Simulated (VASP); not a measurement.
# Hf5H2 (P-3m1) in VASP: single point with PBE

Aim: the single point of Hf5H2 with PBE.

All numbers are computed with VASP 6.6.1; they aren't measurements. Logs are shortened: lines on timing, memory, paths and dates and some standing lists are left out, and cuts for length are marked.

### 1 The cell of the first run

The structure is trigonal, space group P-3m1 (No. 164). Conventional cell: a = 3.199 Å, b = 3.199 Å, c = 13.326 Å, α = 90.00°, β = 90.00°, γ = 120.00°. Within 2.7 Å of Hf (site symmetry 3m) lie 4 H at 2.05 to 2.10 Å. Within 4.2 Å of Hf (site symmetry -3m) lie 12 Hf at 3.17 to 3.20 Å. Within 4.2 Å of Hf (site symmetry 3m) lie 12 Hf at 3.17 to 3.20 Å and 1 H at 3.48 Å. H (site symmetry 3m) has 4 Hf at 2.05 to 2.10 Å and 3 H at 2.21 Å within 2.7 Å.

### 2 Single point, PBE

File INCAR:

```
SYSTEM = Hf5H2
  PREC = Accurate
  ENCUT = 500
  EDIFF = 1E-6
  ISMEAR = 0
  SIGMA = 0.1
  LREAL = .FALSE.
  LASPH = .TRUE.
  NELM = 120
  ALGO = Normal
  ISIF = 2
  LWAVE = .FALSE.
  LCHARG = .TRUE.
  GGA = PE
  LELF = .TRUE.
  LVHAR = .TRUE.
  NBANDS = 35
  GGA_COMPAT = .FALSE.
```

File KPOINTS:

```
Automatic mesh
0
G
  6 6 2
  0 0 0
```

File POSCAR:

```
Hf5H2
1.0
    3.1985821224      0.0000000000      0.0000000000
   -1.5992910612      2.7700533741      0.0000000000
    0.0000000000      0.0000000000     13.3264783183
Hf H
5 2
Direct
    0.6666666667      0.3333333333      0.3874207677
    0.3333333333      0.6666666667      0.6125792323
    0.0000000000      0.0000000000      0.0000000000
    0.6666666667      0.3333333333      0.8065955583
    0.3333333333      0.6666666667      0.1934044417
    0.6666666667      0.3333333333      0.5452995650
    0.3333333333      0.6666666667      0.4547004350
```

Potentials or basis: VASP PAW PBE potentials, release 64 (Hf_pv, H).

Command:

```console
$ cat potpaw_PBE.64/Hf_pv/POTCAR potpaw_PBE.64/H/POTCAR > POTCAR
$ mpirun -np 1 vasp_std > vasp.out
```

OUTCAR:

```text
SYSTEM = Hf5H2
   PREC = Accurate
   ENCUT = 500
   EDIFF = 1E-6
   ISMEAR = 0
   LREAL = .FALSE.
   LASPH = .TRUE.
   NELM = 120
   ISIF = 2
   GGA = PE

 ion  position               nearest neighbor table
   1  0.667  0.333  0.387-   7 2.05   7 2.05   7 2.05   6 2.10   5 3.18   5 3.18   5 3.18   2 3.52
                             2 3.52   2 3.52
   2  0.333  0.667  0.613-   6 2.05   6 2.05   6 2.05   7 2.10   4 3.18   4 3.18   4 3.18   1 3.52
                             1 3.52   1 3.52
   3  0.000  0.000  0.000-   4 3.17   5 3.17   4 3.17   5 3.17   4 3.17   5 3.17
   4  0.667  0.333  0.807-   3 3.17   3 3.17   3 3.17   2 3.18   2 3.18   2 3.18
   5  0.333  0.667  0.193-   3 3.17   3 3.17   3 3.17   1 3.18   1 3.18   1 3.18
   6  0.667  0.333  0.545-   2 2.05   2 2.05   2 2.05   1 2.10
   7  0.333  0.667  0.455-   1 2.05   1 2.05   1 2.05   2 2.10

  LATTYP: Found a hexagonal cell.
 ALAT       =     3.1985821224
 C/A-ratio  =     4.1663705380

  Lattice vectors:

 A1 = (   3.1985821224,   0.0000000000,   0.0000000000)
 A2 = (  -1.5992910612,   2.7700533741,   0.0000000000)
 A3 = (   0.0000000000,   0.0000000000,  13.3264783183)

Analysis of symmetry for initial positions (statically):
=====================================================================
 Subroutine PRICEL returns:
 Original cell was already a primitive cell.

 Routine SETGRP: Setting up the symmetry group for a
 hexagonal supercell.

 Subroutine GETGRP returns: Found 12 space group operations
 (whereof 12 operations were pure point group operations)
 out of a pool of 24 trial point group operations.

The static configuration has the point symmetry D_3d.

Analysis of symmetry for dynamics (positions and initial velocities):
=====================================================================
 Subroutine PRICEL returns:
 Original cell was already a primitive cell.

 Routine SETGRP: Setting up the symmetry group for a
 hexagonal supercell.

 Subroutine GETGRP returns: Found 12 space group operations
 (whereof 12 operations were pure point group operations)
 out of a pool of 24 trial point group operations.

The dynamic configuration has the point symmetry D_3d.

 Subroutine INISYM returns: Found 12 space group operations
 (whereof 12 operations are pure point group operations),
 and found     1 'primitive' translations

----------------------------------------------------------------------------------------

                                     Primitive cell

  volume of cell :     118.0758

  direct lattice vectors                    reciprocal lattice vectors
     3.198582122  0.000000000  0.000000000     0.312638526  0.180501937  0.000000000
    -1.599291061  2.770053374  0.000000000     0.000000000  0.361003874  0.000000000
     0.000000000  0.000000000 13.326478318     0.000000000  0.000000000  0.075038579

  length of vectors
     3.198582122  3.198582122 13.326478318     0.361003874  0.361003874  0.075038579

  position of ions in fractional coordinates (direct lattice)
     0.666666667  0.333333333  0.387420768
     0.333333333  0.666666667  0.612579232
     0.000000000  0.000000000  0.000000000
     0.666666667  0.333333333  0.806595558
     0.333333333  0.666666667  0.193404442
     0.666666667  0.333333333  0.545299565
     0.333333333  0.666666667  0.454700435

  ion indices of the primitive-cell ions
   primitive index   ion index
                 1           1
                 2           2
                 3           3
                 4           4
                 5           5
                 6           6
                 7           7

----------------------------------------------------------------------------------------

 KPOINTS: Automatic mesh

Automatic generation of k-mesh.
 Grid dimensions read from file:
 generate k-points for:    6    6    2

 Generating k-lattice:

  Cartesian coordinates                     Fractional coordinates (reciprocal lattice)
     0.052106421  0.030083656  0.000000000     0.166666667  0.000000000  0.000000000
     0.000000000  0.060167312  0.000000000     0.000000000  0.166666667  0.000000000
     0.000000000  0.000000000  0.037519290     0.000000000  0.000000000  0.500000000

  Length of vectors
     0.060167312  0.060167312  0.037519290

  Shift w.r.t. Gamma in fractional coordinates (k-lattice)
     0.000000000  0.000000000  0.000000000

 Subroutine IBZKPT returns following result:
 ===========================================

 Found     14 irreducible k-points:

 Following reciprocal coordinates:
            Coordinates               Weight
  0.000000  0.000000  0.000000      1.000000
  0.166667 -0.000000  0.000000      6.000000
  0.333333 -0.000000  0.000000      6.000000
  0.500000 -0.000000  0.000000      3.000000
  0.166667  0.166667  0.000000      6.000000
  0.333333  0.166667  0.000000     12.000000
  0.333333  0.333333  0.000000      2.000000
  0.000000  0.000000  0.500000      1.000000
  0.166667 -0.000000  0.500000      6.000000
  0.333333 -0.000000  0.500000      6.000000
  0.500000 -0.000000  0.500000      3.000000
  0.166667  0.166667  0.500000      6.000000
  0.333333  0.166667  0.500000     12.000000
  0.333333  0.333333  0.500000      2.000000
   k-points           NKPTS =     14   k-points in BZ     NKDIM =     14   number of bands    NBANDS=     35
   number of dos      NEDOS =    301   number of ions     NIONS =      7
   total plane-waves  NPLWV =  56448
   dimension x,y,z NGX =    24 NGY =   24 NGZ =   98
   dimension x,y,z NGXF=    48 NGYF=   48 NGZF=  196
   ions per type =               5   2
   NGX,Y,Z   is equivalent  to a cutoff of  12.47, 12.47, 12.23 a.u.
   NGXF,Y,Z  is equivalent  to a cutoff of  24.95, 24.95, 24.45 a.u.
 SYSTEM =  Hf5H2
   PREC   = accura    normal or accurate (medium, high low for compatibility)
   ISTART =      0    job   : 0-new  1-cont  2-samecut
   ICHARG =      2    charge: 1-file 2-atom 10-const
   ISPIN  =      1    spin polarized calculation?
   LNONCOLLINEAR =      F non collinear calculations
   LSORBIT =      F    spin-orbit coupling
   LASPH  =      T    aspherical Exc in radial PAW
   ENCUT  =  500.0 eV  36.75 Ry    6.06 a.u.   5.83  5.83 24.30*2*pi/ulx,y,z
   NELM   =    120;   NELMIN=  2; NELMDL= -5     # of ELM steps
   EDIFF  = 0.1E-05   stopping-criterion for ELM
   LREAL  =      F    real-space projection
   EDIFFG = 0.1E-04   stopping-criterion for IOM
   NSW    =      0    number of steps for IOM
   IBRION =     -1    ionic relax: 0-MD 1-quasi-New 2-CG
   NFREE  =      0    steps in history (QN), initial steepest desc. (CG)
   ISIF   =      2    stress and relaxation
   ISYM   =      2    0-nonsym 1-usesym 2-fastsym
   POTIM  = 0.5000    time-step for ionic-motion
   TEBEG  =    0.0;   TEEND  =   0.0 temperature during run
   PSTRESS=    0.0 pullay stress
   NELECT =      52.0000    total number of electrons
   NUPDOWN=      -1.0000    fix difference up-down
   EMIN   =  10.00;   EMAX   =-10.00  energy-range for DOS
   EFERMI =   0.00;   METHOD = LEGACY
   ISMEAR =     0;   SIGMA  =   0.10  broadening in eV -4-tet -1-fermi 0-gaus
   EFERMI_NEDOS =   21; number of points for ismear=-14 and -15
   IALGO  =     38    algorithm
   IMIX   =      4    mixing-type and parameters
     AMIX     =   0.40;   BMIX     =  1.00
     AMIX_MAG =   1.60;   BMIX_MAG =  1.00
  volume/ion in A,a.u.               =      16.87       113.83
  Fermi-wavevector in a.u.,A,eV,Ry     =   1.245534  2.353718 21.107467  1.551355
  Thomas-Fermi vector in A             =   2.379752
   LORBIT       =      0    0 simple, 1 ext, 2 COOP (PROOUT), +10 PAW based schemes
   GGA     = PE    functional components
   LHFCALC =     F    Hartree Fock is set to
   AEXX    =    0.0000 exact exchange contribution
   IVDW    =     0    specifies the selected vdW correction
   LEPSILON=     F    determine dielectric tensor
   LRPA    =     F    only Hartree local field effects (RPA)
 non-spin polarized calculation
 Gauss-broadening in eV      SIGMA  =   0.10
  energy-cutoff  :      500.00
  volume of cell :      118.08
 maximum number of plane-waves:      3012
 NGX is ok and might be reduce to    24

 number of electron      52.0000014 magnetization

 Free energy of the ion-electron system (eV)
  ---------------------------------------------------
  ext. energy  EPLUGINS =         0.00000000
  ---------------------------------------------------
  free energy    TOTEN  =       -57.42849730 eV

  energy without entropy =      -57.38302183  energy(sigma->0) =      -57.40575957

 E-fermi :   4.6762     XC(G=0): -11.2270

 val. band max:        4.6556952091   @ k =   0.1667  -0.0000   0.0000
 cond. band min:       4.6772732181   @ k =   0.3333   0.3333   0.5000
 fundamental gap:      0.0215780090
 Fermi energy:         4.6761946227

 k-point     1 :       0.0000    0.0000    0.0000
  band No.  band energies     occupation
      1     -26.2884      2.00000
      2     -26.2058      2.00000
      3     -25.9530      2.00000
      4     -25.7638      2.00000
      5     -25.7638      2.00000
      6     -25.7482      2.00000
[... 27 lines left out ...]
     34       6.3023      0.00000
     35       6.3023      0.00000

 k-point     2 :       0.1667   -0.0000    0.0000
  band No.  band energies     occupation
      1     -26.2468      2.00000
      2     -26.1623      2.00000
      3     -25.9589      2.00000
      4     -25.9263      2.00000
      5     -25.9077      2.00000
      6     -25.8007      2.00000
[... 27 lines left out ...]
     34       6.8468      0.00000
     35       6.9460      0.00000
[... 416 lines left out ...]
     34       8.0851      0.00000
     35       8.2170      0.00000

 k-point    14 :       0.3333    0.3333    0.5000
  band No.  band energies     occupation
      1     -26.2196      2.00000
      2     -26.2196      2.00000
      3     -26.1753      2.00000
      4     -26.1366      2.00000
      5     -26.0630      2.00000
      6     -26.0630      2.00000
[... 27 lines left out ...]
     34       7.5656      0.00000
     35       8.0212      0.00000

------------------------ aborting loop because EDIFF is reached ----------------------------------------

  FORCE on cell =-STRESS in cart. coord.  units (eV):
  Direction    XX          YY          ZZ          XY          YZ          ZX
  --------------------------------------------------------------------------------------
  -------------------------------------------------------------------------------------
  Total       -0.5848963     -0.5848963     -0.8078269     -0.0000000      0.0000000     -0.0000000
  in kB       -7.9364893     -7.9364893    -10.9614467     -0.0000000      0.0000000     -0.0000000
  external PRESSURE =      -8.9448085 kB  Pullay stress =       0.0000000 kB

 VOLUME and BASIS-vectors are now :
 -----------------------------------------------------------------------------
  energy-cutoff  :      500.00
  volume of cell :      118.08
      direct lattice vectors                 reciprocal lattice vectors
     3.198582122  0.000000000  0.000000000     0.312638526  0.180501937  0.000000000
    -1.599291061  2.770053374  0.000000000     0.000000000  0.361003874  0.000000000
     0.000000000  0.000000000 13.326478318     0.000000000  0.000000000  0.075038579

 POSITION                                       TOTAL-FORCE (eV/Angst)
 -----------------------------------------------------------------------------------
      1.59929      0.92335      5.16295        -0.000000      0.000000      0.064620
     -0.00000      1.84670      8.16352         0.000000     -0.000000     -0.064620
      0.00000      0.00000      0.00000        -0.000000      0.000000      0.000000
      1.59929      0.92335     10.74908        -0.000000      0.000000      0.008430
     -0.00000      1.84670      2.57740         0.000000     -0.000000     -0.008430
      1.59929      0.92335      7.26692        -0.000000     -0.000000     -0.065777
     -0.00000      1.84670      6.05956         0.000000      0.000000      0.065777
 -----------------------------------------------------------------------------------
    total drift:                                0.000000     -0.000000      0.000000

  FREE ENERGIE OF THE ION-ELECTRON SYSTEM (eV)
  ---------------------------------------------------
  free  energy   TOTEN  =       -57.4284973039 eV

  energy  without entropy=      -57.3830218339  energy(sigma->0) =      -57.40575957
```

Wall time 1.8 min (1 thread of Intel Xeon (Emerald Rapids), shared host); peak memory 0.24 GiB.

Results:

```yaml
Free_energy: -57.4285 eV
Pressure: -0.9 GPa
Largest_force: 0.066 eV/Å
Band_gap_on_the_k_mesh: zero (bands 26 and 27 overlap by 1.83 eV)
```

Forces in eV/Å, atoms in the order of the input:
```
Hf   0.000  0.000  0.065
Hf   0.000  0.000 -0.065
Hf   0.000  0.000  0.000
Hf   0.000  0.000  0.008
Hf   0.000  0.000 -0.008
H    0.000  0.000 -0.066
H    0.000  0.000  0.066
```

Stress tensor (GPa, compression positive):
```
-0.79  0.00  0.00
 0.00 -0.79  0.00
 0.00  0.00 -1.10
```

Caveat: the k points lie up to 0.38 Å⁻¹ apart, too coarse for converged energies and pressures of a metal; spin-orbit coupling is left out, which moves the levels of the heavy elements.

The gap in the log of VASP goes by the Fermi energy; the results here count the filled bands.